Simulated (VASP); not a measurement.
# Al3GaAs4 (Cm) in VASP: notebook

The runs below take Al3GaAs4 through single point, with HSE06, PBE.

Everything below comes from runs of VASP 6.6.1. Logs are shortened: lines on timing, memory, paths and dates and some standing lists are left out, and cuts for length are marked.

**1. The cell of the first run**

The structure is monoclinic, space group Cm (No. 8). Conventional cell: a = 13.310 Å, b = 4.016 Å, c = 6.948 Å, α = 90.00°, β = 100.06°, γ = 90.00°. Within 3.2 Å of Al (site symmetry m) lie 4 As at 2.46 Å. Within 3.2 Å of Al (site symmetry m) lie 4 As at 2.46 Å. Al (site symmetry m) has 4 As at 2.46 Å within 3.2 Å. Within 3.2 Å of Ga (site symmetry m) lie 4 As at 2.46 Å. As (site symmetry m) has 3 Al at 2.46 Å and 1 Ga at 2.46 Å within 3.2 Å. Within 3.2 Å of As (site symmetry m) lie 4 Al at 2.46 Å. As (site symmetry m) has 3 Al at 2.46 Å and 1 Ga at 2.46 Å within 3.2 Å. As (site symmetry m) has 2 Al at 2.46 Å and 2 Ga at 2.46 Å within 3.2 Å.

**2. Single point, HSE06**

Input file POSCAR:

```
Al3GaAs4
1.0
    6.6548864642     -2.0081676573     -0.0020383609
    6.6548864642      2.0081676573     -0.0020383609
   -1.2120759796      0.0000000000      6.8416559876
Al Ga As
3 1 4
Direct
    0.0002360241      0.0002360241      0.0002358555
    0.5002303334      0.5002303334      0.4998072213
    0.2496328690      0.2496328690      0.7503465703
    0.7500006113      0.7500006113      0.2498914746
    0.5623842110      0.5623842110      0.1872654341
    0.0622167530      0.0622167530      0.6873541220
    0.8126054063      0.8126054063      0.9371196370
    0.3126937918      0.3126937918      0.4379796852
```

Input file INCAR.step1:

```
ALGO = Normal
EDIFF = 1E-5
ENCUT = 400
GGA = PE
GGA_COMPAT = False
ISIF = 2
ISMEAR = 0
KPAR = 4
LASPH = True
LREAL = False
LWAVE = True
NBANDS = 31
NELM = 120
PREC = Accurate
SIGMA = 0.01
```

Input file INCAR.step2:

```
ALGO = Normal
EDIFF = 1E-6
ENCUT = 400
GGA = PE
GGA_COMPAT = False
HFSCREEN = 0.2079
ISIF = 2
ISMEAR = 0
ISTART = 1
KPAR = 4
LASPH = True
LCHARG = True
LHFCALC = True
LREAL = False
LVHAR = True
LWAVE = False
NBANDS = 31
NELM = 120
PREC = Accurate
PRECFOCK = Normal
SIGMA = 0.01
```

Input file KPOINTS:

```
k-points
0
Gamma
  4 4 2
```

Potentials or basis: VASP PAW PBE potentials, release 64 (Al, Ga_d, As).

Started as:

```sh
$ cat potpaw_PBE.64/Al/POTCAR potpaw_PBE.64/Ga_d/POTCAR potpaw_PBE.64/As/POTCAR > POTCAR
$ cp INCAR.step1 INCAR
$ mpirun -np 4 vasp_std > vasp.out
$ cp INCAR.step2 INCAR
$ mpirun -np 4 vasp_std > vasp.out
```

OUTCAR:

```text
EDIFF = 1E-6
   ENCUT = 400
   GGA = PE
   HFSCREEN = 0.2079
   ISIF = 2
   ISMEAR = 0
   ISTART = 1
   LASPH = True
   LHFCALC = True
   LREAL = False
   NELM = 120
   PREC = Accurate
   PRECFOCK = Normal

 ion  position               nearest neighbor table
   1  0.000  0.000  0.000-   5 2.46   5 2.46   6 2.46   7 2.46
   2  0.500  0.500  0.500-   5 2.46   6 2.46   6 2.46   8 2.46
   3  0.250  0.250  0.750-   6 2.46   7 2.46   7 2.46   8 2.46
   4  0.750  0.750  0.250-   5 2.46   7 2.46   8 2.46   8 2.46
   5  0.562  0.562  0.187-   2 2.46   1 2.46   1 2.46   4 2.46
   6  0.062  0.062  0.687-   3 2.46   1 2.46   2 2.46   2 2.46
   7  0.813  0.813  0.937-   3 2.46   3 2.46   1 2.46   4 2.46
   8  0.313  0.313  0.438-   2 2.46   3 2.46   4 2.46   4 2.46

  LATTYP: Found a base centered monoclinic cell.
 ALAT       =    13.3097735527
 B/A-ratio  =     0.3017583506
 C/A-ratio  =     0.5220368995
 COS(beta)  =    -0.1747463699

  Lattice vectors:

 A1 = (   6.6548864642,  -2.0081676573,  -0.0020383609)
 A2 = (   6.6548864642,   2.0081676573,  -0.0020383609)
 A3 = (  -1.2120759796,   0.0000000000,   6.8416559876)

Analysis of symmetry for initial positions (statically):
=====================================================================
 Subroutine PRICEL returns:
 Original cell was already a primitive cell.

 Routine SETGRP: Setting up the symmetry group for a
 base centered monoclinic supercell.

 Subroutine GETGRP returns: Found  2 space group operations
 (whereof  2 operations were pure point group operations)
 out of a pool of  4 trial point group operations.

The static configuration has the point symmetry C_1h.

Analysis of symmetry for dynamics (positions and initial velocities):
=====================================================================
 Subroutine PRICEL returns:
 Original cell was already a primitive cell.

 Routine SETGRP: Setting up the symmetry group for a
 base centered monoclinic supercell.

 Subroutine GETGRP returns: Found  2 space group operations
 (whereof  2 operations were pure point group operations)
 out of a pool of  4 trial point group operations.

The dynamic configuration has the point symmetry C_1h.

 Subroutine INISYM returns: Found  2 space group operations
 (whereof  2 operations are pure point group operations),
 and found     1 'primitive' translations

----------------------------------------------------------------------------------------

                                     Primitive cell

  volume of cell :     182.8556

  direct lattice vectors                    reciprocal lattice vectors
     6.654886464 -2.008167657 -0.002038361     0.075136839 -0.248983195  0.013311333
     6.654886464  2.008167657 -0.002038361     0.075136839  0.248983195  0.013311333
    -1.212075980  0.000000000  6.841655988     0.000044772  0.000000000  0.146171376

  length of vectors
     6.951277246  6.951277246  6.948192919     0.260413839  0.260413839  0.146171382

  position of ions in fractional coordinates (direct lattice)
     0.000236024  0.000236024  0.000235856
     0.500230333  0.500230333  0.499807221
     0.249632869  0.249632869  0.750346570
     0.750000611  0.750000611  0.249891475
     0.562384211  0.562384211  0.187265434
     0.062216753  0.062216753  0.687354122
     0.812605406  0.812605406  0.937119637
     0.312693792  0.312693792  0.437979685

  ion indices of the primitive-cell ions
   primitive index   ion index
                 1           1
                 2           2
                 3           3
                 4           4
                 5           5
                 6           6
                 7           7
                 8           8

----------------------------------------------------------------------------------------

 KPOINTS: k-points

Automatic generation of k-mesh.
 Grid dimensions read from file:
 generate k-points for:    4    4    2

 Generating k-lattice:

  Cartesian coordinates                     Fractional coordinates (reciprocal lattice)
     0.018784210 -0.062245799  0.003327833     0.250000000  0.000000000 -0.000000000
     0.018784210  0.062245799  0.003327833     0.000000000  0.250000000 -0.000000000
     0.000022386  0.000000000  0.073085688     0.000000000  0.000000000  0.500000000

  Length of vectors
     0.065103460  0.065103460  0.073085691

  Shift w.r.t. Gamma in fractional coordinates (k-lattice)
     0.000000000  0.000000000  0.000000000

 Subroutine IBZKPT returns following result:
 ===========================================

 Found     14 irreducible k-points:

 Following reciprocal coordinates:
            Coordinates               Weight
  0.000000  0.000000  0.000000      1.000000
  0.250000 -0.000000  0.000000      4.000000
  0.500000 -0.000000  0.000000      2.000000
  0.250000  0.250000  0.000000      2.000000
  0.500000  0.250000  0.000000      4.000000
 -0.250000  0.250000  0.000000      2.000000
  0.500000  0.500000  0.000000      1.000000
 -0.000000 -0.000000  0.500000      1.000000
  0.250000  0.000000  0.500000      4.000000
  0.500000 -0.000000  0.500000      2.000000
  0.250000  0.250000  0.500000      2.000000
  0.500000  0.250000  0.500000      4.000000
 -0.250000  0.250000  0.500000      2.000000
  0.500000  0.500000  0.500000      1.000000
   k-points           NKPTS =     14   k-points in BZ     NKDIM =     32   number of bands    NBANDS=     31
   number of dos      NEDOS =    301   number of ions     NIONS =      8
   total plane-waves  NPLWV = 110592
   dimension x,y,z NGX =    48 NGY =   48 NGZ =   48
   dimension x,y,z NGXF=    96 NGYF=   96 NGZF=   96
   ions per type =               3   1   4
   NGX,Y,Z   is equivalent  to a cutoff of  11.48, 11.48, 11.48 a.u.
   NGXF,Y,Z  is equivalent  to a cutoff of  22.96, 22.96, 22.97 a.u.
 SYSTEM =  unknown system
   PREC   = accura    normal or accurate (medium, high low for compatibility)
   ISTART =      1    job   : 0-new  1-cont  2-samecut
   ICHARG =      0    charge: 1-file 2-atom 10-const
   ISPIN  =      1    spin polarized calculation?
   LNONCOLLINEAR =      F non collinear calculations
   LSORBIT =      F    spin-orbit coupling
   LASPH  =      T    aspherical Exc in radial PAW
   ENCUT  =  400.0 eV  29.40 Ry    5.42 a.u.  11.34 11.34 11.33*2*pi/ulx,y,z
   NELM   =    120;   NELMIN=  2; NELMDL=  0     # of ELM steps
   EDIFF  = 0.1E-05   stopping-criterion for ELM
   LREAL  =      F    real-space projection
   EDIFFG = 0.1E-04   stopping-criterion for IOM
   NSW    =      0    number of steps for IOM
   IBRION =     -1    ionic relax: 0-MD 1-quasi-New 2-CG
   NFREE  =      0    steps in history (QN), initial steepest desc. (CG)
   ISIF   =      2    stress and relaxation
   ISYM   =      3    0-nonsym 1-usesym 2-fastsym
   POTIM  = 0.5000    time-step for ionic-motion
   TEBEG  =    0.0;   TEEND  =   0.0 temperature during run
   PSTRESS=    0.0 pullay stress
   NELECT =      42.0000    total number of electrons
   NUPDOWN=      -1.0000    fix difference up-down
   EMIN   =  10.00;   EMAX   =-10.00  energy-range for DOS
   EFERMI =   0.00;   METHOD = LEGACY
   ISMEAR =     0;   SIGMA  =   0.01  broadening in eV -4-tet -1-fermi 0-gaus
   EFERMI_NEDOS =   21; number of points for ismear=-14 and -15
   IALGO  =     38    algorithm
   IMIX   =      1    mixing-type and parameters
     AMIX     =   0.40;   BMIX     =  1.00
     AMIX_MAG =   1.60;   BMIX_MAG =  1.00
  volume/ion in A,a.u.               =      22.86       154.25
  Fermi-wavevector in a.u.,A,eV,Ry     =   1.002586  1.894614 13.676299  1.005180
  Thomas-Fermi vector in A             =   2.135083
   LORBIT       =      0    0 simple, 1 ext, 2 COOP (PROOUT), +10 PAW based schemes
   GGA     = PE    functional components
   LHFCALC =     T    Hartree Fock is set to
   PRECFOCK=normal    Normal, Fast or Accurate (Low or Medium for compatibility)
   ENCUT4O =  -1.0   cutoff for four orbital integrals eV
   NKREDX  =     1    reduce k-point grid by
   NKREDY  =     1    reduce k-point grid by
   NKREDZ  =     1    reduce k-point grid by
   AEXX    =    0.2500 exact exchange contribution
   HFSCREEN=    0.2079 screening length (either q_TF or 0.3 A-1)
   HFSCREENC=   0.2079 screening length for correlation (either q_TF or 0.3 A-1)
   ENCUTFOCK=  -1.0 apply spherical cutoff to Coloumb kernel
   IVDW    =     0    specifies the selected vdW correction
   LEPSILON=     F    determine dielectric tensor
   LRPA    =     F    only Hartree local field effects (RPA)
 non-spin polarized calculation
 Gauss-broadening in eV      SIGMA  =   0.01
  energy-cutoff  :      400.00
  volume of cell :      182.86
 maximum number of plane-waves:      3350
 NGX is ok and might be reduce to    48
  NGX = 36; NGY = 36; NGZ = 36

 number of electron      42.0000009 magnetization

 Free energy of the ion-electron system (eV)
  ---------------------------------------------------
  ext. energy  EPLUGINS =         0.00000000
  ---------------------------------------------------
  free energy    TOTEN  =       -42.66477308 eV

  energy without entropy =      -42.66477308  energy(sigma->0) =      -42.66477308

 E-fermi :   3.4204     XC(G=0):  -7.6262

 val. band max:        3.3774586998   @ k =   0.0000   0.0000   0.0000
 cond. band min:       5.4627461129   @ k =   0.5000   0.5000   0.0000
 fundamental gap:      2.0852874130
 Fermi energy:         3.4204488822

 k-point     1 :       0.0000    0.0000    0.0000
  band No.  band energies     occupation
      1     -13.6797      2.00000
      2     -13.6650      2.00000
      3     -13.6387      2.00000
      4     -13.5915      2.00000
      5     -13.5811      2.00000
      6      -9.8753      2.00000
[... 23 lines left out ...]
     30       8.8960      0.00000
     31       9.3145      0.00000

 k-point     2 :       0.2500   -0.0000    0.0000
  band No.  band energies     occupation
      1     -13.6759      2.00000
      2     -13.6635      2.00000
      3     -13.6436      2.00000
      4     -13.5882      2.00000
      5     -13.5855      2.00000
      6      -9.3758      2.00000
[... 400 lines left out ...]
 k-point    14 :       0.5000    0.5000    0.5000
  band No.  band energies     occupation
      1     -13.6799      2.00000
      2     -13.6648      2.00000
      3     -13.6387      2.00000
      4     -13.5915      2.00000
      5     -13.5810      2.00000
      6      -8.9485      2.00000
[... 23 lines left out ...]
     30       9.1914      0.00000
     31       9.2580      0.00000

------------------------ aborting loop because EDIFF is reached ----------------------------------------

  FORCE on cell =-STRESS in cart. coord.  units (eV):
  Direction    XX          YY          ZZ          XY          YZ          ZX
  --------------------------------------------------------------------------------------
  -------------------------------------------------------------------------------------
  Total       -0.1834732      0.4554473     -0.2961459      0.0000000      0.0000000      0.0294919
  in kB       -1.6075891      3.9906206     -2.5948243      0.0000000      0.0000000      0.2584073
  external PRESSURE =      -0.0705976 kB  Pullay stress =       0.0000000 kB

 VOLUME and BASIS-vectors are now :
 -----------------------------------------------------------------------------
  energy-cutoff  :      400.00
  volume of cell :      182.86
      direct lattice vectors                 reciprocal lattice vectors
     6.654886464 -2.008167657 -0.002038361     0.075136839 -0.248983195  0.013311333
     6.654886464  2.008167657 -0.002038361     0.075136839  0.248983195  0.013311333
    -1.212075980  0.000000000  6.841655988     0.000044772  0.000000000  0.146171376

 POSITION                                       TOTAL-FORCE (eV/Angst)
 -----------------------------------------------------------------------------------
      0.00286      0.00000      0.00161        -0.011906      0.000000     -0.015837
      6.05215      0.00000      3.41747        -0.014645      0.000000     -0.009288
      2.41308      0.00000      5.13260         0.015138      0.000000     -0.021471
      9.67945      0.00000      1.70661         0.002800      0.000000     -0.014955
      7.25823      0.00000      1.27891        -0.021924      0.000000      0.008004
     -0.00503      0.00000      4.70239         0.002444      0.000000      0.009180
      9.67973      0.00000      6.40814         0.009744      0.000000     -0.006303
      3.63102      0.00000      2.99523         0.018349      0.000000      0.050671
 -----------------------------------------------------------------------------------
    total drift:                               -0.000200     -0.000003      0.000078

  FREE ENERGIE OF THE ION-ELECTRON SYSTEM (eV)
  ---------------------------------------------------
  free  energy   TOTEN  =       -42.6647730762 eV

  energy  without entropy=      -42.6647730762  energy(sigma->0) =      -42.66477308
```

Wall time 33 min (4 MPI ranks of Intel Xeon Platinum 8375C at 2.90GHz (Ice Lake), shared host); peak memory 0.51 GiB.

What came out:

```
Free energy            : -42.6648 eV
Pressure               : 0.0 GPa
Largest force          : 0.054 eV/Å
Band gap on the k mesh : 2.09 eV (least direct gap 2.23 eV)
```

Forces on the atoms (eV/Å):
```
Al  -0.012  0.000 -0.016
Al  -0.015  0.000 -0.009
Al   0.015  0.000 -0.021
Ga   0.003  0.000 -0.015
As  -0.022  0.000  0.008
As   0.002  0.000  0.009
As   0.010  0.000 -0.006
As   0.018  0.000  0.051
```

Levels at points of the mesh, in eV from the valence-band top:
| k point | band 18 | band 19 | band 20 | band 21 | band 22 | band 23 | band 24 | band 25 |
| --- | --- | --- | --- | --- | --- | --- | --- | --- |
| (0.00, 0.00, 0.00) | -0.98 | -0.01 | 0.00 | 0.00 | 2.23 | 2.79 | 3.17 | 3.28 |
| (0.50, 0.00, 0.00) | -2.48 | -2.46 | -1.57 | -1.52 | 3.80 | 3.90 | 4.36 | 4.42 |
| (0.50, 0.50, 0.00) | -0.67 | -0.65 | -0.49 | -0.48 | 2.09 | 2.28 | 2.91 | 3.17 |
| (0.00, 0.00, 0.50) | -1.11 | -1.03 | -0.95 | -0.88 | 3.38 | 3.49 | 3.85 | 4.03 |
| (0.50, 0.00, 0.50) | -1.88 | -1.82 | -0.97 | -0.97 | 2.09 | 2.38 | 2.91 | 3.17 |
| (0.50, 0.50, 0.50) | -1.83 | -1.81 | -0.67 | -0.55 | 2.99 | 3.20 | 3.68 | 4.01 |

Caveat: the k points lie up to 0.46 Å⁻¹ apart; the PAW data sets were made with another functional, which shifts forces and pressure a little. A k mesh can miss the band edges.

(Continued in part 2 of 2.)
